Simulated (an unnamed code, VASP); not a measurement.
**V2H in VASP and in the unnamed code**

```
V H
1.0
     2.18801   -1.46075   -0.03589
     2.18801    1.46075   -0.03589
    -0.49086    0.00000    4.37124
V H
2 1
Direct
  0.77039 0.77039 0.73261
  0.22961 0.22961 0.26739
  0.50000 0.50000 0.00000
```

Alike in both runs: functional PBEsol; k mesh 8 × 8 × 4; occupations gaussian, width 0.1 eV; no spin polarisation.

The unnamed code relaxed the structure, and its values are those at the end. VASP's run is a single point on that final structure, the one shown.

```csv
,VASP,unnamed code
version,VASP 6.6.1,unnamed code
potentials or method,"VASP PAW PBE potentials, release 64 (V_sv, H), cutoff 520 eV","scalar-relativistic, plane waves, PAW"
valence electrons in the cell,27,27
```

```csv
,VASP,unnamed code,unnamed code less VASP
gap on the k mesh at the Fermi level (eV),none,none,-
pressure (GPa),0.2,0.0,-0.17
rms of the force components (eV/Å),0.005,0.004,-0.0018
```

VASP's potentials were made for PBE, not for PBEsol. A gap of «none» marks a metal or a gap that the smearing closes.

The k mesh is coarse, so the values compare programs but aren't converged.

Run times:

- unnamed code: 17 s of wall time on 1 thread of an Arm Neoverse V1, started by `dft run input.yaml --threads 1 --pin off --max-ram 2560MiB --backend cpu --events-out ev --progress --plain --runs-dir out`.

Each run was timed once on a shared host, so it is rough. The unnamed code's time covers its whole relaxation, of 6 steps. The unnamed code was a development build.
